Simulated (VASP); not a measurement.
# Si4Sn (F-43m) in VASP: single point with PBE

Aim: the single point of Si4Sn with PBE.

Everything below comes from runs of VASP 6.6.1. Logs are shortened: lines on timing, memory, paths and dates and some standing lists are left out, and cuts for length are marked.

### 1 The cell of the first run

It takes space group F-43m (No. 216, cubic). Conventional cell: a = 9.276 Å, b = 9.276 Å, c = 9.276 Å, α = 90.00°, β = 90.00°, γ = 90.00°. Si (site symmetry 3m) has 3 Si at 2.35 Å and 1 Sn at 2.58 Å within 3.1 Å. Within 3.4 Å of Sn (site symmetry -43m) lie 4 Si at 2.58 Å.

The cell was generated, and may not be a known phase.

### 2 Single point, PBE

INCAR reads:

```
  PREC = Accurate
  ENCUT = 500
  EDIFF = 1E-6
  ISMEAR = 0
  SIGMA = 0.2
  LREAL = F
  LASPH = T
  NELM = 120
  ALGO = Normal
  ISIF = 2
  LWAVE = F
  LCHARG = T
  GGA = PE
  LELF = T
  LVHAR = T
  NBANDS = 23
  GGA_COMPAT = F
```

KPOINTS reads:

```
Automatic mesh
0
Gamma
  4 4 4
```

POSCAR reads:

```
Si4Sn
1.0
    0.0000000000      4.6379009651      4.6379009651
    4.6379009651      0.0000000000      4.6379009651
    4.6379009651      4.6379009651      0.0000000000
Si Sn
4 1
Direct
    0.4105613653      0.4105613653      0.4105613653
    0.4105613653      0.4105613653      0.7683159040
    0.4105613653      0.7683159040      0.4105613653
    0.7683159040      0.4105613653      0.4105613653
    0.2500000000      0.2500000000      0.2500000000
```

Potentials or basis: VASP PAW PBE potentials, release 64 (Si, Sn_d).

Launch:

```sh
$ cat potpaw_PBE.64/Si/POTCAR potpaw_PBE.64/Sn_d/POTCAR > POTCAR
$ mpirun -np 1 vasp_std > vasp.out
```

OUTCAR:

```text
PREC = Accurate
   ENCUT = 500
   EDIFF = 1E-6
   ISMEAR = 0
   LREAL = F
   LASPH = T
   NELM = 120
   ISIF = 2
   GGA = PE

 ion  position               nearest neighbor table
   1  0.411  0.411  0.411-   2 2.35   3 2.35   4 2.35   5 2.58
   2  0.411  0.411  0.768-   1 2.35   3 2.35   4 2.35   5 2.58
   3  0.411  0.768  0.411-   1 2.35   2 2.35   4 2.35   5 2.58
   4  0.768  0.411  0.411-   1 2.35   2 2.35   3 2.35   5 2.58
   5  0.250  0.250  0.250-   1 2.58   2 2.58   3 2.58   4 2.58

  LATTYP: Found a face centered cubic cell.
 ALAT       =     9.2758019302

  Lattice vectors:

 A1 = (   0.0000000000,   4.6379009651,   4.6379009651)
 A2 = (   4.6379009651,   0.0000000000,   4.6379009651)
 A3 = (   4.6379009651,   4.6379009651,   0.0000000000)

Analysis of symmetry for initial positions (statically):
=====================================================================
 Subroutine PRICEL returns:
 Original cell was already a primitive cell.

 Routine SETGRP: Setting up the symmetry group for a
 face centered cubic supercell.

 Subroutine GETGRP returns: Found 24 space group operations
 (whereof 24 operations were pure point group operations)
 out of a pool of 48 trial point group operations.

The static configuration has the point symmetry T_d .

Analysis of symmetry for dynamics (positions and initial velocities):
=====================================================================
 Subroutine PRICEL returns:
 Original cell was already a primitive cell.

 Routine SETGRP: Setting up the symmetry group for a
 face centered cubic supercell.

 Subroutine GETGRP returns: Found 24 space group operations
 (whereof 24 operations were pure point group operations)
 out of a pool of 48 trial point group operations.

The dynamic configuration has the point symmetry T_d .

 Subroutine INISYM returns: Found 24 space group operations
 (whereof 24 operations are pure point group operations),
 and found     1 'primitive' translations

----------------------------------------------------------------------------------------

                                     Primitive cell

  volume of cell :     199.5237

  direct lattice vectors                    reciprocal lattice vectors
     0.000000000  4.637900965  4.637900965    -0.107807390  0.107807390  0.107807390
     4.637900965  0.000000000  4.637900965     0.107807390 -0.107807390  0.107807390
     4.637900965  4.637900965  0.000000000     0.107807390  0.107807390 -0.107807390

  length of vectors
     6.558982446  6.558982446  6.558982446     0.186727878  0.186727878  0.186727878

  position of ions in fractional coordinates (direct lattice)
     0.410561365  0.410561365  0.410561365
     0.410561365  0.410561365  0.768315904
     0.410561365  0.768315904  0.410561365
     0.768315904  0.410561365  0.410561365
     0.250000000  0.250000000  0.250000000

  ion indices of the primitive-cell ions
   primitive index   ion index
                 1           1
                 2           2
                 3           3
                 4           4
                 5           5

----------------------------------------------------------------------------------------

 KPOINTS: Automatic mesh

Automatic generation of k-mesh.
 Grid dimensions read from file:
 generate k-points for:    4    4    4

 Generating k-lattice:

  Cartesian coordinates                     Fractional coordinates (reciprocal lattice)
    -0.026951848  0.026951848  0.026951848     0.250000000  0.000000000  0.000000000
     0.026951848 -0.026951848  0.026951848     0.000000000  0.250000000  0.000000000
     0.026951848  0.026951848 -0.026951848     0.000000000  0.000000000  0.250000000

  Length of vectors
     0.046681969  0.046681969  0.046681969

  Shift w.r.t. Gamma in fractional coordinates (k-lattice)
     0.000000000  0.000000000  0.000000000

 Subroutine IBZKPT returns following result:
 ===========================================

 Found      8 irreducible k-points:

 Following reciprocal coordinates:
            Coordinates               Weight
  0.000000  0.000000  0.000000      1.000000
  0.250000  0.000000  0.000000      8.000000
  0.500000  0.000000  0.000000      4.000000
  0.250000  0.250000  0.000000      6.000000
  0.500000  0.250000  0.000000     24.000000
 -0.250000  0.250000  0.000000     12.000000
  0.500000  0.500000  0.000000      3.000000
 -0.250000  0.500000  0.250000      6.000000
   k-points           NKPTS =      8   k-points in BZ     NKDIM =      8   number of bands    NBANDS=     23
   number of dos      NEDOS =    301   number of ions     NIONS =      5
   total plane-waves  NPLWV = 110592
   dimension x,y,z NGX =    48 NGY =   48 NGZ =   48
   dimension x,y,z NGXF=    96 NGYF=   96 NGZF=   96
   ions per type =               4   1
   NGX,Y,Z   is equivalent  to a cutoff of  12.17, 12.17, 12.17 a.u.
   NGXF,Y,Z  is equivalent  to a cutoff of  24.33, 24.33, 24.33 a.u.
 SYSTEM =  unknown system
   PREC   = accura    normal or accurate (medium, high low for compatibility)
   ISTART =      0    job   : 0-new  1-cont  2-samecut
   ICHARG =      2    charge: 1-file 2-atom 10-const
   ISPIN  =      1    spin polarized calculation?
   LNONCOLLINEAR =      F non collinear calculations
   LSORBIT =      F    spin-orbit coupling
   LASPH  =      T    aspherical Exc in radial PAW
   ENCUT  =  500.0 eV  36.75 Ry    6.06 a.u.  11.96 11.96 11.96*2*pi/ulx,y,z
   NELM   =    120;   NELMIN=  2; NELMDL= -5     # of ELM steps
   EDIFF  = 0.1E-05   stopping-criterion for ELM
   LREAL  =      F    real-space projection
   EDIFFG = 0.1E-04   stopping-criterion for IOM
   NSW    =      0    number of steps for IOM
   IBRION =     -1    ionic relax: 0-MD 1-quasi-New 2-CG
   NFREE  =      0    steps in history (QN), initial steepest desc. (CG)
   ISIF   =      2    stress and relaxation
   ISYM   =      2    0-nonsym 1-usesym 2-fastsym
   POTIM  = 0.5000    time-step for ionic-motion
   TEBEG  =    0.0;   TEEND  =   0.0 temperature during run
   PSTRESS=    0.0 pullay stress
   NELECT =      30.0000    total number of electrons
   NUPDOWN=      -1.0000    fix difference up-down
   EMIN   =  10.00;   EMAX   =-10.00  energy-range for DOS
   EFERMI =   0.00;   METHOD = LEGACY
   ISMEAR =     0;   SIGMA  =   0.20  broadening in eV -4-tet -1-fermi 0-gaus
   EFERMI_NEDOS =   21; number of points for ismear=-14 and -15
   IALGO  =     38    algorithm
   IMIX   =      4    mixing-type and parameters
     AMIX     =   0.40;   BMIX     =  1.00
     AMIX_MAG =   1.60;   BMIX_MAG =  1.00
  volume/ion in A,a.u.               =      39.90       269.29
  Fermi-wavevector in a.u.,A,eV,Ry     =   0.870530  1.645063 10.310803  0.757823
  Thomas-Fermi vector in A             =   1.989508
   LORBIT       =      0    0 simple, 1 ext, 2 COOP (PROOUT), +10 PAW based schemes
   GGA     = PE    functional components
   LHFCALC =     F    Hartree Fock is set to
   AEXX    =    0.0000 exact exchange contribution
   IVDW    =     0    specifies the selected vdW correction
   LEPSILON=     F    determine dielectric tensor
   LRPA    =     F    only Hartree local field effects (RPA)
 non-spin polarized calculation
 Gauss-broadening in eV      SIGMA  =   0.20
  energy-cutoff  :      500.00
  volume of cell :      199.52
 maximum number of plane-waves:      5104
   NGX = 23   NGY = 23   NGZ = 23

 number of electron      29.9999997 magnetization

 Free energy of the ion-electron system (eV)
  ---------------------------------------------------
  ext. energy  EPLUGINS =         0.00000000
  ---------------------------------------------------
  free energy    TOTEN  =       -21.09593683 eV

  energy without entropy =      -21.09319116  energy(sigma->0) =      -21.09456400

 E-fermi :   1.5261     XC(G=0):  -6.5294

 val. band max:        1.2792789755   @ k =   0.5000   0.5000   0.0000
 cond. band min:       1.6948421191   @ k =   0.0000   0.0000   0.0000
 fundamental gap:      0.4155631436
 Fermi energy:         1.5260750700

 k-point     1 :       0.0000    0.0000    0.0000
  band No.  band energies     occupation
      1     -20.6462      2.00000
      2     -20.6462      2.00000
      3     -20.6462      2.00000
      4     -20.6016      2.00000
      5     -20.6016      2.00000
      6     -10.3410      2.00000
[... 15 lines left out ...]
     22       5.9527      0.00000
     23       5.9682      0.00000

 k-point     2 :       0.2500    0.0000    0.0000
  band No.  band energies     occupation
      1     -20.6463      2.00000
      2     -20.6462      2.00000
      3     -20.6462      2.00000
      4     -20.6016      2.00000
      5     -20.6016      2.00000
      6     -10.2509      2.00000
[... 15 lines left out ...]
     22       5.9070      0.00000
     23       5.9479      0.00000

 k-point     3 :       0.5000    0.0000    0.0000
  band No.  band energies     occupation
      1     -20.6463      2.00000
      2     -20.6462      2.00000
      3     -20.6462      2.00000
      4     -20.6016      2.00000
      5     -20.6016      2.00000
      6     -10.1465      2.00000
[... 15 lines left out ...]
     22       6.0965      0.00000
     23       6.0965      0.00000

 k-point     4 :       0.2500    0.2500    0.0000
  band No.  band energies     occupation
      1     -20.6463      2.00000
      2     -20.6462      2.00000
      3     -20.6462      2.00000
      4     -20.6016      2.00000
      5     -20.6015      2.00000
      6     -10.2184      2.00000
[... 15 lines left out ...]
     22       5.9703      0.00000
     23       5.9703      0.00000

 k-point     5 :       0.5000    0.2500    0.0000
  band No.  band energies     occupation
      1     -20.6464      2.00000
      2     -20.6461      2.00000
      3     -20.6461      2.00000
      4     -20.6016      2.00000
      5     -20.6015      2.00000
      6     -10.1088      2.00000
[... 15 lines left out ...]
     22       6.0877      0.00000
     23       6.0934      0.00000

 k-point     6 :      -0.2500    0.2500    0.0000
  band No.  band energies     occupation
      1     -20.6463      2.00000
      2     -20.6462      2.00000
      3     -20.6461      2.00000
      4     -20.6016      2.00000
      5     -20.6015      2.00000
      6     -10.1472      2.00000
[... 15 lines left out ...]
     22       5.7426      0.00000
     23       6.0526      0.00000

 k-point     7 :       0.5000    0.5000    0.0000
  band No.  band energies     occupation
      1     -20.6464      2.00000
      2     -20.6461      2.00000
      3     -20.6461      2.00000
      4     -20.6016      2.00000
      5     -20.6015      2.00000
      6     -10.0682      2.00000
[... 15 lines left out ...]
     22       6.1367      0.00000
     23       6.1367      0.00000

 k-point     8 :      -0.2500    0.5000    0.2500
  band No.  band energies     occupation
      1     -20.6464      2.00000
      2     -20.6461      2.00000
      3     -20.6461      2.00000
      4     -20.6016      2.00000
      5     -20.6015      2.00000
      6     -10.0680      2.00000
[... 15 lines left out ...]
     22       5.7741      0.00000
     23       6.6138      0.00000

------------------------ aborting loop because EDIFF is reached ----------------------------------------

  FORCE on cell =-STRESS in cart. coord.  units (eV):
  Direction    XX          YY          ZZ          XY          YZ          ZX
  --------------------------------------------------------------------------------------
  -------------------------------------------------------------------------------------
  Total       -0.1646187     -0.1646187     -0.1646187      0.0000000      0.0000000      0.0000000
  in kB       -1.3218902     -1.3218902     -1.3218902      0.0000000      0.0000000      0.0000000
  external PRESSURE =      -1.3218902 kB  Pullay stress =       0.0000000 kB

 VOLUME and BASIS-vectors are now :
 -----------------------------------------------------------------------------
  energy-cutoff  :      500.00
  volume of cell :      199.52
      direct lattice vectors                 reciprocal lattice vectors
     0.000000000  4.637900965  4.637900965    -0.107807390  0.107807390  0.107807390
     4.637900965  0.000000000  4.637900965     0.107807390 -0.107807390  0.107807390
     4.637900965  4.637900965  0.000000000     0.107807390  0.107807390 -0.107807390

 POSITION                                       TOTAL-FORCE (eV/Angst)
 -----------------------------------------------------------------------------------
      3.80829      3.80829      3.80829        -0.017624     -0.017624     -0.017624
      5.46752      5.46752      3.80829         0.017624      0.017624     -0.017624
      5.46752      3.80829      5.46752         0.017624     -0.017624      0.017624
      3.80829      5.46752      5.46752        -0.017624      0.017624      0.017624
      2.31895      2.31895      2.31895         0.000000      0.000000      0.000000
 -----------------------------------------------------------------------------------
    total drift:                               -0.000000     -0.000000     -0.000000

  FREE ENERGIE OF THE ION-ELECTRON SYSTEM (eV)
  ---------------------------------------------------
  free  energy   TOTEN  =       -21.0959368337 eV

  energy  without entropy=      -21.0931911605  energy(sigma->0) =      -21.09456400
```

Wall time 36 s (1 thread of Intel Xeon 8481C, shared host); peak memory 0.32 GiB.

Results:

```yaml
Free_energy: -21.0959 eV
Pressure: -0.1 GPa
Largest_force: 0.031 eV/Å
Band_gap_on_the_k_mesh: 0.42 eV (least direct gap 0.71 eV)
```

Forces on the atoms (eV/Å):
```
Si  -0.018 -0.018 -0.018
Si   0.018  0.018 -0.018
Si   0.018 -0.018  0.018
Si  -0.018  0.018  0.018
Sn   0.000  0.000  0.000
```

Caveat: spin-orbit coupling is left out, which moves the levels of the heavy elements. A k mesh can miss the band edges.
